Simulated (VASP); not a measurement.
# SrTiO3 (Pm-3m) in VASP: phonons with PBE+D3(BJ)

Aim: the phonons of SrTiO3 with PBE+D3(BJ).

Everything below comes from runs of VASP 6.6.1. Logs are shortened: lines on timing, memory, paths and dates and some standing lists are left out, and cuts for length are marked.

### Step 1. The cell of the first run

Symmetry: Pm-3m, No. 221, cubic system. Conventional cell: a = 3.910 Å, b = 3.910 Å, c = 3.910 Å, α = 90.00°, β = 90.00°, γ = 90.00°. Within 3.6 Å of Sr (site symmetry m-3m) lie 12 O at 2.76 Å and 8 Ti at 3.39 Å. Within 2.6 Å of Ti (site symmetry m-3m) lie 6 O at 1.96 Å. Within 2.6 Å of O (site symmetry 4/mmm) lie 2 Ti at 1.96 Å.

### Step 2. Phonons, PBE+D3(BJ)

INCAR

```
PREC = Accurate ; ENCUT = 520
EDIFF = 1E-8 ; ISMEAR = 0
SIGMA = 0.01 ; LREAL = False
LASPH = True ; NELM = 80
ALGO = Normal ; ISIF = 2
LWAVE = False ; LCHARG = True
GGA = PE ; IVDW = 12
NBANDS = 28 ; IBRION = 6
NFREE = 2 ; POTIM = 0.015
NSW = 1
```

KPOINTS

```
Automatic mesh
0
Gamma
  8 8 8
```

POSCAR

```
SrTiO3
1.0
    3.9102000000      0.0000000000      0.0000000000
    0.0000000000      3.9102000000      0.0000000000
    0.0000000000      0.0000000000      3.9102000000
Sr Ti O
1 1 3
Direct
    0.0000000000      0.0000000000      0.0000000000
    0.5000000000      0.5000000000      0.5000000000
    0.5000000000      0.5000000000      0.0000000000
    0.5000000000      0.0000000000      0.5000000000
    0.0000000000      0.5000000000      0.5000000000
```

Potentials or basis: VASP PAW PBE potentials, release 64 (Sr_sv, Ti_sv, O).

Started as:

```sh
$ cat potpaw_PBE.64/Sr_sv/POTCAR potpaw_PBE.64/Ti_sv/POTCAR potpaw_PBE.64/O/POTCAR > POTCAR
$ mpirun -np 1 vasp_std > vasp.out
```

OUTCAR:

```text
PREC = Accurate
   ENCUT = 520
   EDIFF = 1E-8
   ISMEAR = 0
   LREAL = False
   LASPH = True
   NELM = 80
   ISIF = 2
   GGA = PE
   IVDW = 12
   IBRION = 6
   NFREE = 2
   POTIM = 0.015
   NSW = 1
 IVDW          = 12

 ion  position               nearest neighbor table
   1  0.000  0.000  0.000-   3 2.76   4 2.76   5 2.76   4 2.76   5 2.76   3 2.76   5 2.76   5 2.76
                             3 2.76   4 2.76   4 2.76   3 2.76   2 3.39   2 3.39   2 3.39   2 3.39
   2  0.500  0.500  0.500-   3 1.96   4 1.96   5 1.96   3 1.96   4 1.96   5 1.96   1 3.39   1 3.39
                             1 3.39   1 3.39   1 3.39   1 3.39   1 3.39   1 3.39
   3  0.500  0.500  0.000-   2 1.96   2 1.96   1 2.76   1 2.76   1 2.76   1 2.76
   4  0.500  0.000  0.500-   2 1.96   2 1.96   1 2.76   1 2.76   1 2.76   1 2.76
   5  0.000  0.500  0.500-   2 1.96   2 1.96   1 2.76   1 2.76   1 2.76   1 2.76

  LATTYP: Found a simple cubic cell.
 ALAT       =     3.9102000000

  Lattice vectors:

 A1 = (   3.9102000000,   0.0000000000,   0.0000000000)
 A2 = (   0.0000000000,   3.9102000000,   0.0000000000)
 A3 = (   0.0000000000,   0.0000000000,   3.9102000000)

Analysis of symmetry for initial positions (statically):
=====================================================================
 Subroutine PRICEL returns:
 Original cell was already a primitive cell.

 Routine SETGRP: Setting up the symmetry group for a
 simple cubic supercell.

 Subroutine GETGRP returns: Found 48 space group operations
 (whereof 48 operations were pure point group operations)
 out of a pool of 48 trial point group operations.

The static configuration has the point symmetry O_h .

Analysis of symmetry for dynamics (positions and initial velocities):
=====================================================================
 Subroutine PRICEL returns:
 Original cell was already a primitive cell.

 Routine SETGRP: Setting up the symmetry group for a
 simple cubic supercell.

 Subroutine GETGRP returns: Found 48 space group operations
 (whereof 48 operations were pure point group operations)
 out of a pool of 48 trial point group operations.

The dynamic configuration has the point symmetry O_h .

 Subroutine INISYM returns: Found 48 space group operations
 (whereof 48 operations are pure point group operations),
[... 143 lines left out ...]

 number of electron      40.0000002 magnetization

 Free energy of the ion-electron system (eV)
  ---------------------------------------------------
  ext. energy  EPLUGINS =         0.00000000
  ---------------------------------------------------
  free energy    TOTEN  =       -40.08377042 eV

  energy without entropy =      -40.08377042  energy(sigma->0) =      -40.08377042

------------------------ aborting loop because EDIFF is reached ----------------------------------------

 Edisp (eV)   -1.32207

 E8    (eV) :    -0.5792
[... 335 lines left out ...]
--------------------------------------- Ionic step        9  -------------------------------------------

 number of electron      40.0000002 magnetization

 Free energy of the ion-electron system (eV)
  ---------------------------------------------------
  ext. energy  EPLUGINS =         0.00000000
  ---------------------------------------------------
  free energy    TOTEN  =       -40.08247328 eV

  energy without entropy =      -40.08247328  energy(sigma->0) =      -40.08247328

 E-fermi :   4.1924     XC(G=0): -11.2497

 val. band max:        4.1331307072   @ k =   0.5000   0.5000   0.5000
 cond. band min:       5.9824619977   @ k =   0.0000   0.0000   0.0000
 fundamental gap:      1.8493312905
 Fermi energy:         4.1923897936

 k-point     1 :       0.0000    0.0000    0.0000
  band No.  band energies     occupation
      1     -52.3467      2.00000
      2     -28.6698      2.00000
      3     -28.5912      2.00000
      4     -28.5903      2.00000
      5     -28.5903      2.00000
      6     -13.2811      2.00000
[... 733 lines left out ...]
     27      12.3523      0.00000
     28      12.8586      0.00000

 [... further k-points ...]

------------------------ aborting loop because EDIFF is reached ----------------------------------------

 Edisp (eV)   -1.32207

 E8    (eV) :    -0.5792
[... 28 lines left out ...]
  FREE ENERGIE OF THE ION-ELECTRON SYSTEM (eV)
  ---------------------------------------------------
  free  energy   TOTEN  =       -41.4045412500 eV

  energy  without entropy=      -41.4045412500  energy(sigma->0) =      -41.40454125

 INTERNAL STRAIN TENSORS FROM DISPLACED ATOMS
 ============================================

 INTERNAL STRAIN TENSOR FOR ION    1 for displacements in x,y,z  (eV/Angst):
          X           Y           Z          XY          YZ          ZX
  --------------------------------------------------------------------------------
  x     0.00000     0.00000     0.00000     0.00000     0.00000     0.00000
  y     0.00000     0.00000     0.00000     0.00000     0.00000     0.00000
  z     0.00000     0.00000     0.00000     0.00000     0.00000     0.00000

 INTERNAL STRAIN TENSOR FOR ION    5 for displacements in x,y,z  (eV/Angst):
          X           Y           Z          XY          YZ          ZX
  --------------------------------------------------------------------------------
  x     0.00000     0.00000     0.00000     0.00000     0.00000     0.00000
  y     0.00000     0.00000     0.00000     0.00000     0.00000     0.00000
  z     0.00000     0.00000     0.00000     0.00000     0.00000     0.00000

 Eigenvectors and eigenvalues of the dynamical matrix
 ----------------------------------------------------

   1 f  =   15.990204 THz   100.469414 2PiTHz  533.375789 cm-1    66.130140 meV
             X         Y         Z           dx          dy          dz
      0.000000  0.000000  0.000000    -0.028941    0.001969    0.000000
      1.955100  1.955100  1.955100     0.011429   -0.000778    0.000000
      1.955100  1.955100  0.000000    -0.391067    0.026611    0.000000
      1.955100  0.000000  1.955100    -0.391067   -0.056464    0.000000
      0.000000  1.955100  1.955100     0.829793    0.026611    0.000000
[... 105 lines left out ...]
  15 f/i=    2.120075 THz    13.320826 2PiTHz   70.718102 cm-1     8.767923 meV
             X         Y         Z           dx          dy          dz
      0.000000  0.000000  0.000000     0.000780   -0.228729   -0.004987
      1.955100  1.955100  1.955100     0.001734   -0.508349   -0.011084
      1.955100  1.955100  0.000000    -0.001666    0.488643    0.010021
      1.955100  0.000000  1.955100    -0.001666    0.459602    0.010654
      0.000000  1.955100  1.955100    -0.001567    0.488643    0.010654

 ELASTIC MODULI CONTR FROM IONIC RELAXATION (kBar)
 Direction    XX          YY          ZZ          XY          YZ          ZX
 --------------------------------------------------------------------------------
 XX           0.0000      0.0000      0.0000      0.0000      0.0000      0.0000
 YY           0.0000      0.0000      0.0000      0.0000      0.0000      0.0000
 ZZ           0.0000      0.0000      0.0000      0.0000      0.0000      0.0000
 XY           0.0000      0.0000      0.0000      0.0000      0.0000      0.0000
 YZ           0.0000      0.0000      0.0000      0.0000      0.0000      0.0000
 ZX           0.0000      0.0000      0.0000      0.0000      0.0000      0.0000
 --------------------------------------------------------------------------------
```

stdout:

```text
POSCAR found type information on POSCAR SrTiO
 POSCAR found :  3 types and       5 ions
 scaLAPACK will be used
 LDA part: xc-table for (Slater+PW92), standard interpolation
 POSCAR, INCAR and KPOINTS ok, starting setup
 FFT: planning ... GRIDC
 FFT: planning ... GRID_SOFT
 FFT: planning ... GRID
 WAVECAR not read
 entering main loop
 Found     4 degrees of freedom:
 Finite differences POTIM= 0.01500 DOF=   4
 bond charge predicted
 Finite differences progress:
 bond charge predicted
 Finite differences progress:
 bond charge predicted
 Finite differences progress:
 bond charge predicted
 Finite differences progress:
 bond charge predicted
 Finite differences progress:
 bond charge predicted
 Finite differences progress:
 bond charge predicted
 Finite differences progress:
 bond charge predicted
 Finite differences progress:
```

It took 14 min on 1 thread of Intel Xeon Platinum 8259CL at 2.50GHz (Skylake/Cascade Lake), shared host; peak memory 0.44 GiB.

What came out:

```yaml
Highest_phonon_frequency_at_Γ_LO-TO_splitting_left_out: 533 cm⁻¹
Most_unstable_mode: 71i cm⁻¹
Dispersion_energy_per_atom: -0.264 eV
```

Phonon frequencies in cm⁻¹ (negative: imaginary):
| q point | frequencies |
| --- | --- |
| (0.000, 0.000, 0.000) | -71 -71 -71 0 0 0 158 158 158 234 234 234 533 533 533 |

Caveat: some modes are imaginary.
